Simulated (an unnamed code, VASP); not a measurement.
## Two plane-wave programs on SiGe

```
Si Ge
1.0
     3.89294    0.00000    0.00000
    -1.94647    3.37139    0.00000
     0.00000    0.00000    6.53942
Si Ge
2 2
Direct
  0.33333 0.66667 0.00092
  0.66667 0.33333 0.50092
  0.33333 0.66667 0.37308
  0.66667 0.33333 0.87308
```

Change from the starting cell: strained cell.

Alike in both runs: functional PBEsol; k mesh 9 × 9 × 6; occupations gaussian, width 0.02 eV; no spin polarisation.

The unnamed code relaxed the structure, and its values are those at the end. VASP's run is a single point on that final structure, the one shown.

|  | VASP | unnamed code |
| --- | --- | --- |
| version | VASP 6.6.1 | unnamed code |
| potentials or method | VASP PAW PBE potentials, release 64 (Si, Ge_d) | scalar-relativistic, plane waves, PAW |
| plane-wave cutoff (eV) | 500 | 420 |
| valence electrons in the cell | 36 | 36 |

```tsv
	VASP	unnamed code	unnamed code less VASP
gap on the k mesh at the Fermi level (eV)	0.33	0.33	-0.001
least direct gap on the mesh (eV)	0.54	0.54	-0.005
pressure (GPa)	-0.9	-0.9	+0.05
```

VASP's potentials were made for PBE, not for PBEsol, and the unnamed code warns of the same on its side. The functional is the same, so the differences come from potentials, cutoffs and numerics. The unnamed code's warnings: stress scf threshold loose.

Cost of the runs:

- unnamed code: 1.2 s of wall time on 8 threads of an Intel Xeon 6975P-C (Granite Rapids), started by `dft run input.yaml --threads 8 --pin off --max-ram 22528MiB --backend cpu --events-out ev --progress --plain --runs-dir out`.

Each run was timed once on a shared host, so it is rough. The unnamed code's time covers its whole relaxation, of 2 steps. The unnamed code was a development build. These times show the scale of the cost.
